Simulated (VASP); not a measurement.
# Al3GaAs4: single point with PBEsol+D3(BJ)

The system is Al3GaAs4.

```
Ga Al As
1.0
     3.98893    0.00000    0.00000
    -1.99446    3.45451    0.00000
     0.00000    0.00000   13.20655
Ga Al As
1 3 4
Direct
  0.34846 0.67026 0.99918
  0.32761 0.66014 0.49950
  0.67458 0.34793 0.24833
  0.66467 0.33070 0.74882
  0.33587 0.67124 0.18232
  0.32855 0.67116 0.68638
  0.66467 0.33142 0.43528
  0.66831 0.33972 0.93645
```

- Program: VASP 6.6.1
- Task: single point
- Functional: PBEsol
- Dispersion: D3(BJ)
- Potentials or basis: VASP PAW PBE potentials, release 64 (Ga_d, Al, As)
- Cutoff: 400 eV
- k mesh: 4 × 4 × 1
- Occupations: fermi-dirac, width 0.05 eV
- Spin: no spin polarisation

- Pressure: -1.5 GPa
- Largest force: 0.579 eV/Å
- Band gap on the k mesh: 0.99 eV
- Dispersion energy per atom: -0.289 eV

Forces in eV/Å, atoms in the order of the input:
```
Ga  -0.534  0.116 -0.172
Al   0.042  0.152 -0.042
Al  -0.024 -0.304 -0.180
Al  -0.221  0.240  0.124
As   0.034  0.279  0.506
As   0.222 -0.235 -0.076
As  -0.042 -0.105  0.033
As   0.523 -0.142 -0.193
```

Stress tensor (GPa, compression positive):
```
-0.90 -0.11 -0.38
-0.11 -1.26  0.10
-0.38  0.10 -2.43
```

Levels at points of the mesh, in eV from the valence-band top:
```
           k point  band 18  band 19  band 20  band 21  band 22  band 23  band 24  band 25
(0.00, 0.00, 0.00)    -0.63    -0.36    -0.12     0.00     0.99     1.62     2.08     2.30
(0.50, 0.00, 0.00)    -2.04    -1.97    -1.88    -1.11     1.24     1.52     1.65     2.56
(0.00, 0.50, 0.00)    -2.05    -1.97    -1.89    -1.13     1.28     1.48     1.63     2.56
(0.50, 0.50, 0.00)    -2.03    -1.97    -1.89    -1.09     1.31     1.51     1.65     2.53
```

Wall time 29 s on 1 thread of Intel Xeon 8481C (shared host), peak memory 0.27 GiB.

Caveat: the k points lie up to 0.48 Å⁻¹ apart; the PAW data sets were made with another functional, which shifts forces and pressure a little. A k mesh can miss the band edges.
